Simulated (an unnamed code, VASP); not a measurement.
**Ti: VASP beside the unnamed code**

```
Ti
1.0
     2.93858    0.00000    0.00000
    -1.46929    2.54489    0.00000
     0.00000    0.00000    4.65043
Ti
2
Direct
  0.33333 0.66667 0.25000
  0.66667 0.33333 0.75000
```

Alike in both runs: task relaxation of cell and atoms; functional LDA; k mesh 18 × 18 × 10; occupations gaussian, width 0.1 eV; no spin polarisation.

|  | VASP | unnamed code |
| --- | --- | --- |
| version | VASP 6.6.1 | unnamed code |
| potentials or method | VASP PAW LDA potentials, release 64 (Ti_sv) | scalar-relativistic, plane waves, PAW |
| plane-wave cutoff (eV) | 600 | 420 |
| valence electrons in the cell | 24 | 24 |

```tsv
	VASP	unnamed code	unnamed code less VASP
gap on the k mesh at the Fermi level, each at its own relaxed structure (eV)	none	none	-
relaxed volume (Å³/atom)	16.08	16.11	+0.028
relaxed length of the cell vector where the two differ most in proportion (Å)	4.532	4.536	+0.0046
```

LDA's correlation is that of Perdew and Zunger in VASP and of Perdew and Wang (1992) in the unnamed code. A gap of «none» marks a metal or a gap that the smearing closes.

Cost of the runs:

|  | VASP | unnamed code |
| --- | --- | --- |
| wall time | not given | 47 s |
| run on | 1 core | 1 thread |
| processor | Intel Xeon 6975P-C (Granite Rapids) | not recorded |
| launch command | `mpirun -np 1 vasp_std > vasp.out` | `dft run input.yaml --threads 1 --pin off --max-ram 2560MiB --backend cpu --events-out ev --progress --plain --runs-dir out` |

Each run was timed once on a host shared with other jobs, which can slow it. The unnamed code's time covers its whole relaxation, of 6 steps. The unnamed code was a development build.
